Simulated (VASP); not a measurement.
# AlMoW3 (I4mm) in VASP: single point with PBE

Aim: the single point of AlMoW3 with PBE.

All numbers are computed with VASP 6.6.1; they aren't measurements. Logs are shortened: lines on timing, memory, paths and dates and some standing lists are left out, and cuts for length are marked.

## 1. The cell of the first run

The structure is tetragonal, space group I4mm (No. 107). The conventional cell has a = 3.234 Å, b = 3.234 Å, c = 15.147 Å, α = 90.00°, β = 90.00°, γ = 90.00°. Al (site symmetry 4mm) has 9 W at 2.76 to 2.96 Å and 1 Mo at 2.95 Å and 4 Al at 3.23 Å within 3.6 Å. Mo (site symmetry 4mm) has 9 W at 2.69 to 3.08 Å and 1 Al at 2.95 Å and 4 Mo at 3.23 Å within 3.5 Å. Within 3.6 Å of W (site symmetry 4mm) lie 9 W at 2.69 to 3.23 Å and 4 Mo at 2.82 Å and 1 Al at 2.96 Å. Within 3.6 Å of W (site symmetry 4mm) lie 9 W at 2.69 to 3.23 Å and 4 Al at 2.76 Å and 1 Mo at 3.08 Å. Within 3.5 Å of W (site symmetry 4mm) lie 4 Mo at 2.69 Å and 4 Al at 2.76 Å and 6 W at 3.07 to 3.23 Å.

## 2. Single point, PBE

Input file INCAR:

```
SYSTEM = AlMoW3
ALGO     = Normal         ! electronic algorithm
EDIFF    = 1E-6           ! SCF threshold, eV
ENCUT    = 500            ! plane-wave cutoff, eV
GGA      = PE             ! functional
GGA_COMPAT= .False.      
ISIF     = 2              ! what is computed and relaxed
ISMEAR   = 0              ! smearing method
KPAR     = 8            
LASPH    = .True.         ! aspherical terms in the spheres
LCHARG   = .False.        ! write CHGCAR
LREAL    = .False.        ! projectors in reciprocal space
LWAVE    = .False.        ! write WAVECAR
NBANDS   = 38             ! bands
NELM     = 120            ! most SCF steps
PREC     = Accurate       ! precision mode
SIGMA    = 0.1            ! smearing width, eV
```

Input file KPOINTS:

```
k-points
0
Gamma
  14 14 14
  0 0 0
```

Input file POSCAR:

```
AlMoW3
1.0
   -1.6169597629      1.6169597629      7.5736610939
    1.6169597629     -1.6169597629      7.5736610939
    1.6169597629      1.6169597629     -7.5736610939
Al Mo W
1 1 3
Direct
    0.4999804321      0.4999804321      0.0000000000
    0.3049575410      0.3049575410      0.0000000000
    0.6954660331      0.6954660331      0.0000000000
    0.1014538360      0.1014538360      0.0000000000
    0.8981571815      0.8981571815      0.0000000000
```

Potentials or basis: VASP PAW PBE potentials, release 64 (Al, Mo_sv, W_sv).

Started as:

```sh
$ cat potpaw_PBE.64/Al/POTCAR potpaw_PBE.64/Mo_sv/POTCAR potpaw_PBE.64/W_sv/POTCAR > POTCAR
$ mpirun -np 8 vasp_std > vasp.out
```

OUTCAR:

```text
SYSTEM = AlMoW3
   EDIFF = 1E-6
   ENCUT = 500
   GGA = PE
   ISIF = 2
   ISMEAR = 0
   LASPH = .True.
   LREAL = .False.
   NELM = 120
   PREC = Accurate

 ion  position               nearest neighbor table
   1  0.500  0.500  0.000-   4 2.76   4 2.76   4 2.76   4 2.76   5 2.76   5 2.76   5 2.76   5 2.76
                             2 2.95   3 2.96
   2  0.305  0.305  0.000-   5 2.69   5 2.69   5 2.69   5 2.69   3 2.82   3 2.82   3 2.82   3 2.82
                             1 2.95   4 3.08
   3  0.695  0.695  0.000-   4 2.69   4 2.69   4 2.69   4 2.69   2 2.82   2 2.82   2 2.82   2 2.82
                             1 2.96   5 3.07
   4  0.101  0.101  0.000-   3 2.69   3 2.69   3 2.69   3 2.69   1 2.76   1 2.76   1 2.76   1 2.76
                             5 3.08   2 3.08
   5  0.898  0.898  0.000-   2 2.69   2 2.69   2 2.69   2 2.69   1 2.76   1 2.76   1 2.76   1 2.76
                             3 3.07   4 3.08

  LATTYP: Found a body centered tetragonal cell.
 ALAT       =     3.2339195258
 C/A-ratio  =     4.6838896475

  Lattice vectors:

 A1 = (  -1.6169597629,   1.6169597629,   7.5736610939)
 A2 = (   1.6169597629,  -1.6169597629,   7.5736610939)
 A3 = (   1.6169597629,   1.6169597629,  -7.5736610939)

Analysis of symmetry for initial positions (statically):
=====================================================================
 Subroutine PRICEL returns:
 Original cell was already a primitive cell.

 Routine SETGRP: Setting up the symmetry group for a
 body centered tetragonal supercell.

 Subroutine GETGRP returns: Found  8 space group operations
 (whereof  8 operations were pure point group operations)
 out of a pool of 16 trial point group operations.

The static configuration has the point symmetry C_4v.

Analysis of symmetry for dynamics (positions and initial velocities):
=====================================================================
 Subroutine PRICEL returns:
 Original cell was already a primitive cell.

 Routine SETGRP: Setting up the symmetry group for a
 body centered tetragonal supercell.

 Subroutine GETGRP returns: Found  8 space group operations
 (whereof  8 operations were pure point group operations)
 out of a pool of 16 trial point group operations.

The dynamic configuration has the point symmetry C_4v.

 Subroutine INISYM returns: Found  8 space group operations
 (whereof  8 operations are pure point group operations),
 and found     1 'primitive' translations

----------------------------------------------------------------------------------------

                                     Primitive cell

  volume of cell :      79.2071

  direct lattice vectors                    reciprocal lattice vectors
    -1.616959763  1.616959763  7.573661094     0.000000000  0.309222290  0.066018270
     1.616959763 -1.616959763  7.573661094     0.309222290  0.000000000  0.066018270
     1.616959763  1.616959763 -7.573661094     0.309222290  0.309222290  0.000000000

  length of vectors
     7.911350082  7.911350082  7.911350082     0.316191139  0.316191139  0.437306356

  position of ions in fractional coordinates (direct lattice)
     0.499980432  0.499980432  0.000000000
     0.304957541  0.304957541  0.000000000
     0.695466033  0.695466033  0.000000000
     0.101453836  0.101453836  0.000000000
     0.898157181  0.898157181  0.000000000

  ion indices of the primitive-cell ions
   primitive index   ion index
                 1           1
                 2           2
                 3           3
                 4           4
                 5           5

----------------------------------------------------------------------------------------

 KPOINTS: k-points

Automatic generation of k-mesh.
 Grid dimensions read from file:
 generate k-points for:   14   14   14

 Generating k-lattice:

  Cartesian coordinates                     Fractional coordinates (reciprocal lattice)
     0.000000000  0.022087306  0.004715591     0.071428571  0.000000000  0.000000000
     0.022087306  0.000000000  0.004715591     0.000000000  0.071428571  0.000000000
     0.022087306  0.022087306  0.000000000     0.000000000  0.000000000  0.071428571

  Length of vectors
     0.022585081  0.022585081  0.031236168

  Shift w.r.t. Gamma in fractional coordinates (k-lattice)
     0.000000000  0.000000000  0.000000000

 Subroutine IBZKPT returns following result:
 ===========================================

 Found    244 irreducible k-points:

 Following reciprocal coordinates:
            Coordinates               Weight
  0.000000  0.000000  0.000000      1.000000
  0.071429  0.000000  0.000000      8.000000
  0.142857 -0.000000  0.000000      8.000000
  0.214286  0.000000 -0.000000      8.000000
  0.285714  0.000000  0.000000      8.000000
  0.357143  0.000000  0.000000      8.000000
[... 16 lines left out ...]
  0.214286  0.142857  0.000000     16.000000
  0.285714  0.142857  0.000000     16.000000
 [... further k-points ...]
   k-points           NKPTS =    244   k-points in BZ     NKDIM =    244   number of bands    NBANDS=     38
   number of dos      NEDOS =    301   number of ions     NIONS =      5
   total plane-waves  NPLWV = 216000
   dimension x,y,z NGX =    60 NGY =   60 NGZ =   60
   dimension x,y,z NGXF=   120 NGYF=  120 NGZF=  120
   ions per type =               1   1   3
   NGX,Y,Z   is equivalent  to a cutoff of  12.61, 12.61, 12.61 a.u.
   NGXF,Y,Z  is equivalent  to a cutoff of  25.22, 25.22, 25.22 a.u.
 SYSTEM =  AlMoW3
   PREC   = accura    normal or accurate (medium, high low for compatibility)
   ISTART =      0    job   : 0-new  1-cont  2-samecut
   ICHARG =      2    charge: 1-file 2-atom 10-const
   ISPIN  =      1    spin polarized calculation?
   LNONCOLLINEAR =      F non collinear calculations
   LSORBIT =      F    spin-orbit coupling
   LASPH  =      T    aspherical Exc in radial PAW
   ENCUT  =  500.0 eV  36.75 Ry    6.06 a.u.  14.42 14.42 14.42*2*pi/ulx,y,z
   NELM   =    120;   NELMIN=  2; NELMDL= -5     # of ELM steps
   EDIFF  = 0.1E-05   stopping-criterion for ELM
   LREAL  =      F    real-space projection
   EDIFFG = 0.1E-04   stopping-criterion for IOM
   NSW    =      0    number of steps for IOM
   IBRION =     -1    ionic relax: 0-MD 1-quasi-New 2-CG
   NFREE  =      0    steps in history (QN), initial steepest desc. (CG)
   ISIF   =      2    stress and relaxation
   ISYM   =      2    0-nonsym 1-usesym 2-fastsym
   POTIM  = 0.5000    time-step for ionic-motion
   TEBEG  =    0.0;   TEEND  =   0.0 temperature during run
   PSTRESS=    0.0 pullay stress
   NELECT =      59.0000    total number of electrons
   NUPDOWN=      -1.0000    fix difference up-down
   EMIN   =  10.00;   EMAX   =-10.00  energy-range for DOS
   EFERMI =   0.00;   METHOD = LEGACY
   ISMEAR =     0;   SIGMA  =   0.10  broadening in eV -4-tet -1-fermi 0-gaus
   EFERMI_NEDOS =   21; number of points for ismear=-14 and -15
   IALGO  =     38    algorithm
   IMIX   =      4    mixing-type and parameters
     AMIX     =   0.40;   BMIX     =  1.00
     AMIX_MAG =   1.60;   BMIX_MAG =  1.00
  volume/ion in A,a.u.               =      15.84       106.90
  Fermi-wavevector in a.u.,A,eV,Ry     =   1.484012  2.804376 29.963996  2.202292
  Thomas-Fermi vector in A             =   2.597602
   LORBIT       =      0    0 simple, 1 ext, 2 COOP (PROOUT), +10 PAW based schemes
   GGA     = PE    functional components
   LHFCALC =     F    Hartree Fock is set to
   AEXX    =    0.0000 exact exchange contribution
   IVDW    =     0    specifies the selected vdW correction
   LEPSILON=     F    determine dielectric tensor
   LRPA    =     F    only Hartree local field effects (RPA)
 non-spin polarized calculation
 Gauss-broadening in eV      SIGMA  =   0.10
  energy-cutoff  :      500.00
  volume of cell :       79.21
 maximum number of plane-waves:      2044
 NGX is ok and might be reduce to    60

 number of electron      59.0000002 magnetization

 Free energy of the ion-electron system (eV)
  ---------------------------------------------------
  ext. energy  EPLUGINS =         0.00000000
  ---------------------------------------------------
  free energy    TOTEN  =       -53.23757893 eV

  energy without entropy =      -53.21489071  energy(sigma->0) =      -53.22623482

 E-fermi :  10.6576     XC(G=0): -12.9230

 val. band max:       10.6527138698   @ k =   0.2857   0.1429   0.0714
 cond. band min:      10.6578032315   @ k =   0.1429   0.0714   0.0000
 fundamental gap:      0.0050893616
 Fermi energy:        10.6576486185

 k-point     1 :       0.0000    0.0000    0.0000
  band No.  band energies     occupation
      1     -63.2078      2.00000
      2     -63.0033      2.00000
      3     -62.8809      2.00000
      4     -50.1280      2.00000
      5     -27.5467      2.00000
      6     -27.5209      2.00000
[... 30 lines left out ...]
     37      13.4221      0.00000
     38      14.7113      0.00000

 k-point     2 :       0.0714    0.0000    0.0000
  band No.  band energies     occupation
      1     -63.2067      2.00000
      2     -63.0029      2.00000
      3     -62.8814      2.00000
      4     -50.1274      2.00000
      5     -27.5622      2.00000
      6     -27.5258      2.00000
[... 30 lines left out ...]
     37      13.8488      0.00000
     38      14.7608      0.00000

 k-point     3 :       0.1429   -0.0000    0.0000
  band No.  band energies     occupation
      1     -63.2036      2.00000
      2     -63.0020      2.00000
      3     -62.8827      2.00000
      4     -50.1256      2.00000
      5     -27.6004      2.00000
      6     -27.5432      2.00000
[... 30 lines left out ...]
     37      14.4074      0.00000
[... 781 lines left out ...]
 k-point    23 :       0.2143    0.1429    0.0000
  band No.  band energies     occupation
      1     -63.1959      2.00000
      2     -62.9993      2.00000
      3     -62.8854      2.00000
      4     -50.1203      2.00000
      5     -27.6327      2.00000
      6     -27.5975      2.00000
[... 30 lines left out ...]
     37      13.7616      0.00000
     38      14.2747      0.00000

 k-point    24 :       0.2857    0.1429    0.0000
  band No.  band energies     occupation
      1     -63.1914      2.00000
      2     -62.9978      2.00000
      3     -62.8870      2.00000
      4     -50.1173      2.00000
      5     -27.6759      2.00000
      6     -27.6305      2.00000
[... 30 lines left out ...]
     37      14.0612      0.00000
     38      14.2645      0.00000

 [... further k-points ...]

------------------------ aborting loop because EDIFF is reached ----------------------------------------

  FORCE on cell =-STRESS in cart. coord.  units (eV):
  Direction    XX          YY          ZZ          XY          YZ          ZX
  --------------------------------------------------------------------------------------
  -------------------------------------------------------------------------------------
  Total        0.1929760      0.1929760      0.1397801      0.0000000      0.0000000      0.0000000
  in kB        3.9034581      3.9034581      2.8274286      0.0000000      0.0000000      0.0000000
  external PRESSURE =       3.5447816 kB  Pullay stress =       0.0000000 kB

 VOLUME and BASIS-vectors are now :
 -----------------------------------------------------------------------------
  energy-cutoff  :      500.00
  volume of cell :       79.21
      direct lattice vectors                 reciprocal lattice vectors
    -1.616959763  1.616959763  7.573661094     0.000000000  0.309222290  0.066018270
     1.616959763 -1.616959763  7.573661094     0.309222290  0.000000000  0.066018270
     1.616959763  1.616959763 -7.573661094     0.309222290  0.309222290  0.000000000

 POSITION                                       TOTAL-FORCE (eV/Angst)
 -----------------------------------------------------------------------------------
      0.00000      0.00000      7.57336         0.000000      0.000000      0.000765
      0.00000      0.00000      4.61929         0.000000      0.000000     -0.009060
      0.00000      0.00000     10.53445        -0.000000     -0.000000      0.008497
      0.00000      0.00000      1.53675         0.000000      0.000000     -0.030168
      0.00000      0.00000     13.60468        -0.000000     -0.000000      0.029967
 -----------------------------------------------------------------------------------
    total drift:                                0.000000      0.000000      0.000085

  FREE ENERGIE OF THE ION-ELECTRON SYSTEM (eV)
  ---------------------------------------------------
  free  energy   TOTEN  =       -53.2375789273 eV

  energy  without entropy=      -53.2148907095  energy(sigma->0) =      -53.22623482
```

It took 12 min on 8 MPI ranks of Intel Xeon Platinum 8259CL at 2.50GHz (Skylake/Cascade Lake), shared host; peak memory 0.91 GiB.

Results:

* Free energy: -53.2376 eV
* Pressure: 0.4 GPa
* Largest force: 0.030 eV/Å
* Band gap on the k mesh: zero (an odd number of electrons rules out a gap without spin polarisation)

Forces in eV/Å, atoms in the order of the input:
```
Al   0.000  0.000  0.001
Mo   0.000  0.000 -0.009
W    0.000  0.000  0.008
W    0.000  0.000 -0.030
W    0.000  0.000  0.030
```

Caveat: spin-orbit coupling is left out, which moves the levels of the heavy elements.
